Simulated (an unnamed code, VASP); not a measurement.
## One calculation of Sc2BP3, two programs

File INCAR:

```
SYSTEM = Sc2BP3
ALGO = Normal ; EDIFF = 1E-6
EDIFFG = -0.04 ; ENCUT = 600
GGA = PE ; IBRION = 2
ISIF = 3 ; ISMEAR = 0
LASPH = .True. ; LCHARG = .False.
LREAL = .False. ; LWAVE = .False.
NELM = 100 ; NSW = 90
PREC = Accurate ; SIGMA = 0.1
```

The input KPOINTS:

```
k-points
0
Gamma
  6 6 6
  0 0 0
```

The input POSCAR:

```
Sc2BP3
1.0
    2.6373263700      1.5226610900      4.4234899100
   -2.6373263700      1.5226610900      4.4234899100
    0.0000000000     -3.0453221800      4.4234899100
Sc B P
2 1 3
Direct
    0.1249960000      0.1249960000      0.1249960000
    0.8750040000      0.8750040000      0.8750040000
    0.5000000000      0.5000000000      0.5000000000
    0.0000000000      0.5000000000      0.5000000000
    0.5000000000      0.0000000000      0.5000000000
    0.5000000000      0.5000000000      0.0000000000
```

Input for the unnamed code:

```yaml
crystal:
  lattice:
    - [2.63732637, 1.52266109, 4.42348991]
    - [-2.63732637, 1.52266109, 4.42348991]
    - [0.0, -3.04532218, 4.42348991]
  atoms:
    - { symbol: Sc, position: [0.124996, 0.124996, 0.124996] }
    - { symbol: Sc, position: [0.875004, 0.875004, 0.875004] }
    - { symbol: B, position: [0.5, 0.5, 0.5] }
    - { symbol: P, position: [0.0, 0.5, 0.5] }
    - { symbol: P, position: [0.5, 0.0, 0.5] }
    - { symbol: P, position: [0.5, 0.5, 0.0] }
basis:
  ecutwfc: 420
kpoints:
  mp_grid: { grid: [6, 6, 6] }
hamiltonian:
  xc: pbe
scf:
  occupations: { method: gaussian, width: 0.1 }
  lower_state_search: "off"
output:
  forces: true
  stress: true
  eigenvalues: true
relax:
  adjacent_minimum: "off"
  f_tol: 0.04
  max_steps: 70
  cell: { stress_tol: 0.4 }
```

Change from the starting cell: species swapped into the Sm2Fe3Ru type (R-3m, No. 166).

Alike in both runs: task relaxation of cell and atoms; functional PBE; k mesh 6 × 6 × 6; occupations gaussian, width 0.1 eV; no spin polarisation.

|  | VASP | unnamed code |
| --- | --- | --- |
| version | VASP 6.6.1 | unnamed code |
| potentials or method | VASP PAW PBE potentials, release 64 (Sc_sv, B, P), cutoff 600 eV | scalar-relativistic, plane waves, PAW |
| valence electrons in the cell | 40 | 40 |

|  | VASP | unnamed code | unnamed code less VASP |
| --- | --- | --- | --- |
| gap on the k mesh at the Fermi level, each at its own relaxed structure (eV) | none | none | - |
| relaxed volume (Å³/atom) | 14.64 | 14.59 | -0.046 |
| relaxed length of the cell vector where the two differ most in proportion (Å) | 4.688 | 4.683 | -0.0041 |

A gap of «none» marks a metal or a gap that the smearing closes.

Noted on VASP's run: the volume moved by over 15 %.

How long it took:

|  | unnamed code | VASP |
| --- | --- | --- |
| wall time | 25 s | not given |
| run on | 1 thread | 1 core |
| processor | Intel Xeon 6975P-C (Granite Rapids) | AMD EPYC 9R14 (Zen 4) |
| launch command | `dft run input.yaml --threads 1 --pin off --max-ram 2560MiB --backend cpu --events-out ev --progress --plain --runs-dir out` | `mpirun -np 1 vasp_std > vasp.out` |

Each time is that of a single run on a shared host, so it is rough. The unnamed code's time covers its whole relaxation, of 9 steps. The unnamed code was a development build. These times show the scale of the cost.
